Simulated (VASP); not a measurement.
## HfB2: single point with LDA

HfB2:

```xyz
3
Lattice="3.1058 0.0000 0.0000 -1.5529 2.6897 0.0000 0.0000 0.0000 3.4181" Properties=species:S:1:pos:R:3 pbc="T T T"
Hf    0.0000    0.0000    0.0000
B     0.0000    1.7931    1.7091
B     1.5529    0.8966    1.7091
```

* Program: VASP 6.6.1
* Task: single point
* Functional: LDA
* Potentials or basis: VASP PAW LDA potentials, release 64 (Hf_pv, B)
* Cutoff: 500 eV
* k mesh: 9 × 9 × 6
* Occupations: gaussian, width 0.1 eV
* Spin: no spin polarisation
* Dipole correction: no
* Further INCAR settings: ALGO = Normal; EDIFF = 1e-06; NBANDS = 15

| Item | Value |
| --- | --- |
| Pressure | 0.6 GPa |
| Band gap on the k mesh | zero (bands 8 and 9 overlap by 0.74 eV) |

Stress tensor (GPa, compression positive):
```
0.31 0.00 0.00
0.00 0.31 0.00
0.00 0.00 1.05
```

Levels at points of the mesh, in eV from the Fermi level:
```csv
k point,band 6,band 7,band 8,band 9,band 10,band 11
"(0.00, 0.00, 0.00)",-3.07,-3.07,-2.66,4.09,4.09,4.83
"(0.00, 0.00, 0.50)",-1.26,-1.26,0.18,0.18,0.94,0.94
```

Run time: 19 s on 1 thread of Intel Xeon 8259CL (shared host), peak memory 0.15 GiB.

Caveat: spin-orbit coupling is left out, which moves the levels of the heavy elements.
